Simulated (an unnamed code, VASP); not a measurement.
**GaSb3: VASP beside the unnamed code**

```
CELL_PARAMETERS angstrom
-0.14488 3.62200 3.62200
3.47712 0.00000 3.47712
3.62200 3.62200 -0.14488
ATOMIC_POSITIONS crystal
Ga 0.00000 0.00000 0.00000
Sb 0.25000 0.25000 0.25000
Sb 0.75000 0.75000 0.75000
Sb 0.50000 0.50000 0.50000
```

Change from the starting cell: engineering shear strain xz -0.0800, normal strain along z +0.0000.

Alike in both runs: task single point; functional LDA; k mesh 10 × 10 × 10; occupations gaussian, width 0.15 eV; no spin polarisation.

|  | VASP | unnamed code |
| --- | --- | --- |
| version | VASP 6.6.1 | unnamed code |
| potentials or method | VASP PAW LDA potentials, release 64 (Ga_d, Sb), cutoff 520 eV | scalar-relativistic, plane waves, PAW |
| valence electrons in the cell | 28 | 58 |

```tsv
	VASP	unnamed code	unnamed code less VASP
gap on the k mesh at the Fermi level (eV)	none	none	-
pressure (GPa)	0.9	0.7	-0.13
traceless stress, the component that is largest in VASP (GPa)	1.97	1.90	-0.066
rms of the force components (eV/Å)	0.087	0.085	-0.0020
```

LDA's correlation is that of Perdew and Zunger in VASP and of Perdew and Wang (1992) in the unnamed code. Atom by atom the forces differ by 0.002 eV/Å (rms over components). A gap of «none» marks a metal or a gap that the smearing closes. VASP's potentials hold 28 valence electrons a cell and the unnamed code's 58, so a difference there can come from the potentials and not from the codes.

Neither program's run includes spin-orbit coupling.

How long it took:

|  | VASP | unnamed code |
| --- | --- | --- |
| wall time | not given | 30 s |
| run on | 1 core | 2 threads |
| processor | Intel Xeon 6975P-C (Granite Rapids) | Arm Neoverse N1 |
| launch command | `mpirun -np 1 vasp_std > vasp.out` | `dft run input.yaml --threads 2 --pin off --max-ram 4096MiB --backend cpu --events-out ev --progress --plain --runs-dir out` |

Each time is that of a single run on a shared host, so it is rough. A time includes anything else that the run computed. The unnamed code was a development build.
